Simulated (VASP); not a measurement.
# Ga (Cmce) in VASP: a series of runs, part 2 of 2

VASP 6.6.1. The steps go on from the part before.

## Step 3: Single point, PBE

The input, INCAR:

```
SYSTEM = Ga
ALGO     = Normal         ! electronic algorithm
EDIFF    = 1E-6           ! SCF threshold, eV
ENCUT    = 520            ! plane-wave cutoff, eV
GGA      = PE             ! functional
ISIF     = 2              ! what is computed and relaxed
ISMEAR   = 0              ! smearing method
LASPH    = .TRUE.         ! aspherical terms in the spheres
LCHARG   = .TRUE.         ! write CHGCAR
LELF     = .TRUE.         ! ELF
LREAL    = .FALSE.        ! projectors in reciprocal space
LVHAR    = .TRUE.       
LWAVE    = .FALSE.        ! write WAVECAR
NBANDS   = 34             ! bands
NELM     = 100            ! most SCF steps
PREC     = Accurate       ! precision mode
SIGMA    = 0.6            ! smearing width, eV
```

The input, KPOINTS:

```
k-points
0
G
  8 8 7
  0 0 0
```

The input, POSCAR:

```
Ga
1.0
    2.3107968683     -3.8729233244      0.0000000000
    2.3107968683      3.8729233244      0.0000000000
    0.0000000000      0.0000000000      4.5463111460
Ga
4
Direct
    0.8442122196      0.1557877804      0.0839449706
    0.6557877804      0.3442122196      0.5839449706
    0.1557877804      0.8442122196      0.9160550294
    0.3442122196      0.6557877804      0.4160550294
```

Potentials or basis: VASP PAW PBE potentials, release 64 (Ga_d).

Launch:

```bash
> cat potpaw_PBE.64/Ga_d/POTCAR > POTCAR
> mpirun -np 1 vasp_std > vasp.out
```

Run time: 4.1 min. Hardware: 1 thread of AMD EPYC 7R13 (Zen 3), shared host; peak memory 0.28 GiB.

It converged, with:

| Quantity | Value |
| --- | --- |
| Free energy | -11.7180 eV |
| Pressure | 0.3 GPa |
| Largest force | 0.039 eV/Å |
| Band gap on the k mesh | zero (bands 26 and 27 overlap by 0.88 eV) |

Forces in eV/Å, atoms in the order of the input:
```
Ga   0.000  0.038  0.008
Ga   0.000 -0.038  0.008
Ga   0.000 -0.038 -0.008
Ga   0.000  0.038 -0.008
```

Stress tensor (GPa, compression positive):
```
0.47 0.00 0.00
0.00 0.19 0.00
0.00 0.00 0.38
```

Levels at points of the mesh, in eV from the Fermi level:
```csv
k point,band 22,band 23,band 24,band 25,band 26,band 27,band 28,band 29,band 30,band 31
"(0.00, 0.00, 0.00)",-4.15,-3.55,-2.04,-1.70,-0.67,0.86,0.90,1.01,4.83,5.33
"(0.50, 0.00, 0.00)",-8.42,-3.42,-3.42,-1.21,-1.21,0.82,0.82,3.98,3.98,5.26
"(0.50, 0.50, 0.00)",-7.06,-4.32,-3.20,-1.62,-1.36,1.13,1.35,3.09,3.78,4.12
```

Caveat: so wide a smearing shifts energies and pressures.

## Step 4: Single point, PBE

The input, INCAR:

```
SYSTEM = Ga
  ALGO = Normal
  EDIFF = 1E-6
  ENCUT = 500
  GGA = PE
  GGA_COMPAT = .False.
  ISIF = 2
  ISMEAR = -1
  LASPH = .True.
  LCHARG = .True.
  LELF = .True.
  LREAL = .False.
  LVHAR = .True.
  LWAVE = .False.
  NBANDS = 34
  NELM = 120
  PREC = Accurate
  SIGMA = 0.1
```

The input, KPOINTS:

```
k-points
0
Gamma
  8 8 7
  0 0 0
```

The input, POSCAR:

```
Ga
1.0
    2.3115599674     -3.8731978524      0.0000000000
    2.3115599674      3.8731978524      0.0000000000
    0.0000000000      0.0000000000      4.5456562396
Ga
4
Direct
    0.8442286852      0.1557713148      0.0839668758
    0.6557713148      0.3442286852      0.5839668758
    0.1557713148      0.8442286852      0.9160331242
    0.3442286852      0.6557713148      0.4160331242
```

Potentials or basis: VASP PAW PBE potentials, release 64 (Ga_d).

Launch:

```bash
> cat potpaw_PBE.64/Ga_d/POTCAR > POTCAR
> mpirun -np 1 vasp_std > vasp.out
```

OUTCAR:

```text
SYSTEM = Ga
   EDIFF = 1E-6
   ENCUT = 500
   GGA = PE
   ISIF = 2
   ISMEAR = -1
   LASPH = .True.
   LREAL = .False.
   NELM = 120
   PREC = Accurate

 ion  position               nearest neighbor table
   1  0.844  0.156  0.084-   3 2.53   2 2.70   2 2.70   4 2.76   4 2.76   3 2.84   3 2.84
   2  0.656  0.344  0.584-   4 2.53   1 2.70   1 2.70   3 2.76   3 2.76   4 2.84   4 2.84
   3  0.156  0.844  0.916-   1 2.53   4 2.70   4 2.70   2 2.76   2 2.76   1 2.84   1 2.84
   4  0.344  0.656  0.416-   2 2.53   3 2.70   3 2.70   1 2.76   1 2.76   2 2.84   2 2.84

  LATTYP: Found a base centered orthorhombic cell.
 ALAT       =     4.6231199348
[... 1091 lines left out ...]
  -------------------------------------------------------------------------------------
  Total        0.0477194      0.0532340      0.0516264      0.0000000     -0.0000000      0.0000000
  in kB        0.9392999      1.0478477      1.0162033      0.0000000     -0.0000000      0.0000000
  external PRESSURE =       1.0011169 kB  Pullay stress =       0.0000000 kB

 VOLUME and BASIS-vectors are now :
 -----------------------------------------------------------------------------
  energy-cutoff  :      500.00
  volume of cell :       81.40
      direct lattice vectors                 reciprocal lattice vectors
     2.311559967 -3.873197852  0.000000000     0.216304144 -0.129092295  0.000000000
     2.311559967  3.873197852  0.000000000     0.216304144  0.129092295  0.000000000
     0.000000000  0.000000000  4.545656240     0.000000000  0.000000000  0.219990238

 POSITION                                       TOTAL-FORCE (eV/Angst)
 -----------------------------------------------------------------------------------
      2.31156     -2.66653      0.38168         0.000000      0.008613     -0.002065
      2.31156     -1.20667      2.65451         0.000000     -0.008613     -0.002065
      2.31156      2.66653      4.16397         0.000000     -0.008613      0.002065
      2.31156      1.20667      1.89114         0.000000      0.008613      0.002065
 -----------------------------------------------------------------------------------
    total drift:                                0.000000     -0.000000      0.000000

  FREE ENERGIE OF THE ION-ELECTRON SYSTEM (eV)
  ---------------------------------------------------
  free  energy   TOTEN  =       -11.6384320336 eV

  energy  without entropy=      -11.6049636427  energy(sigma->0) =      -11.62169784
```

OSZICAR:

```text
N       E                     dE             d eps       ncg     rms          rms(c)
DAV:   1     0.354395957525E+03    0.35440E+03   -0.25073E+04  5810   0.280E+03
DAV:   2     0.319133087767E+02   -0.32248E+03   -0.31462E+03  5896   0.524E+02
DAV:   3    -0.103591695313E+02   -0.42272E+02   -0.41806E+02  6522   0.149E+02
DAV:   4    -0.116950885731E+02   -0.13359E+01   -0.13291E+01  6628   0.294E+01
DAV:   5    -0.117227624385E+02   -0.27674E-01   -0.27666E-01  7112   0.442E+00    0.237E+00
DAV:   6    -0.116518382703E+02    0.70924E-01   -0.18650E-01  7276   0.569E+00    0.131E+00
DAV:   7    -0.116390559253E+02    0.12782E-01   -0.54051E-02  8162   0.247E+00    0.302E-01
DAV:   8    -0.116382578200E+02    0.79811E-03   -0.13019E-02  6160   0.123E+00    0.458E-02
DAV:   9    -0.116384218175E+02   -0.16400E-03   -0.10138E-03  6324   0.321E-01    0.247E-02
DAV:  10    -0.116384313296E+02   -0.95121E-05   -0.20328E-04  6756   0.151E-01    0.512E-03
DAV:  11    -0.116384325058E+02   -0.11762E-05   -0.34705E-05  6600   0.685E-02    0.468E-03
DAV:  12    -0.116384320336E+02    0.47216E-06   -0.79623E-06  6312   0.310E-02
   1 F= -.11638432E+02 E0= -.11621698E+02  d E =-.334684E-01
```

stdout:

```text
POSCAR found type information on POSCAR Ga
 POSCAR found :  1 types and       4 ions
 scaLAPACK will be used
 LDA part: xc-table for (Slater+PW92), standard interpolation
 POSCAR, INCAR and KPOINTS ok, starting setup
 FFT: planning ... GRIDC
 FFT: planning ... GRID_SOFT
 FFT: planning ... GRID
 WAVECAR not read
 entering main loop
```

It took 4.4 min on 1 thread of Oxide Virtual Turin-like, shared host; peak memory 0.27 GiB.

What came out:

```yaml
Free_energy: -11.6384 eV
Pressure: 0.1 GPa
Largest_force: 0.009 eV/Å
Band_gap_on_the_k_mesh: zero (bands 26 and 27 overlap by 0.89 eV)
```

Forces in eV/Å, atoms in the order of the input:
```
Ga   0.000  0.009 -0.002
Ga   0.000 -0.009 -0.002
Ga   0.000 -0.009  0.002
Ga   0.000  0.009  0.002
```

Levels at points of the mesh, in eV from the Fermi level:
```csv
k point,band 22,band 23,band 24,band 25,band 26,band 27,band 28,band 29,band 30,band 31
"(0.00, 0.00, 0.00)",-4.15,-3.56,-2.05,-1.71,-0.67,0.85,0.90,1.01,4.82,5.32
"(0.50, 0.00, 0.00)",-8.42,-3.43,-3.43,-1.21,-1.21,0.82,0.82,3.98,3.98,5.25
"(0.50, 0.50, 0.00)",-7.06,-4.33,-3.21,-1.63,-1.36,1.13,1.35,3.08,3.78,4.11
```

## Step 5: Single point, PBE

The input, INCAR:

```
PREC = Accurate
ENCUT = 500
EDIFF = 1E-6
ISMEAR = -1
SIGMA = 0.1
LREAL = False
LASPH = True
NELM = 120
ALGO = Normal
ISIF = 2
LWAVE = False
LCHARG = True
GGA = PE
LELF = True
LVHAR = True
NBANDS = 34
GGA_COMPAT = False
```

The input, KPOINTS:

```
Automatic mesh
0
Gamma
  11 11 9
```

POSCAR is that of step 4.

Launch:

```bash
> cat potpaw_PBE.64/Ga_d/POTCAR > POTCAR
> mpirun -np 1 vasp_std > vasp.out
```

It took 11 min on 1 thread of Oxide Virtual Turin-like, shared host; peak memory 0.41 GiB.

It converged, with:

```yaml
Free_energy: -11.6428 eV
Pressure: 0.1 GPa
Largest_force: 0.032 eV/Å
Band_gap_on_the_k_mesh: zero (bands 26 and 27 overlap by 1.07 eV)
```

Forces on the atoms (eV/Å):
```
Ga   0.000  0.032 -0.003
Ga   0.000 -0.032 -0.003
Ga   0.000 -0.032  0.003
Ga   0.000  0.032  0.003
```

Stress tensor (GPa, compression positive):
```
-0.16  0.00  0.00
 0.00  0.09  0.00
 0.00  0.00  0.31
```

Levels at points of the mesh, in eV from the Fermi level:
| k point | band 23 | band 24 | band 25 | band 26 | band 27 | band 28 | band 29 | band 30 |
| --- | --- | --- | --- | --- | --- | --- | --- | --- |
| (0.00, 0.00, 0.00) | -3.52 | -2.02 | -1.68 | -0.64 | 0.88 | 0.93 | 1.04 | 4.86 |

## Step 6: Overview

| cell | k mesh | cutoff (eV) | smearing | gap on the mesh (eV) | pressure (GPa) | largest force (eV/Å) |
| --- | --- | --- | --- | --- | --- | --- |
| a = 4.510, b = 4.510, c = 4.546 Å, angles 90.0, 90.0, 118.4°, 4 atoms | 8 × 8 × 7 | 520 | gaussian 0.3 eV | none | 0.1 | 0.01 |
| a = 4.510, b = 4.510, c = 4.546 Å, angles 90.0, 90.0, 118.4°, 4 atoms | 8 × 8 × 7 | 520 | gaussian 0.6 eV | none | 0.3 | 0.04 |
| a = 4.511, b = 4.511, c = 4.546 Å, angles 90.0, 90.0, 118.3°, 4 atoms | 8 × 8 × 7 | 500 | fermi-dirac 0.1 eV | none | 0.1 | 0.01 |
| a = 4.511, b = 4.511, c = 4.546 Å, angles 90.0, 90.0, 118.3°, 4 atoms | 11 × 11 × 9 | 500 | fermi-dirac 0.1 eV | none | 0.1 | 0.03 |

Alike in all rows: task single point; level PBE; potentials or basis VASP PAW PBE potentials, release 64 (Ga_d); no spin polarisation.

Caveats: so wide a smearing shifts energies and pressures (at least some runs).

Absolute energies hang on the potentials; compare differences alone.
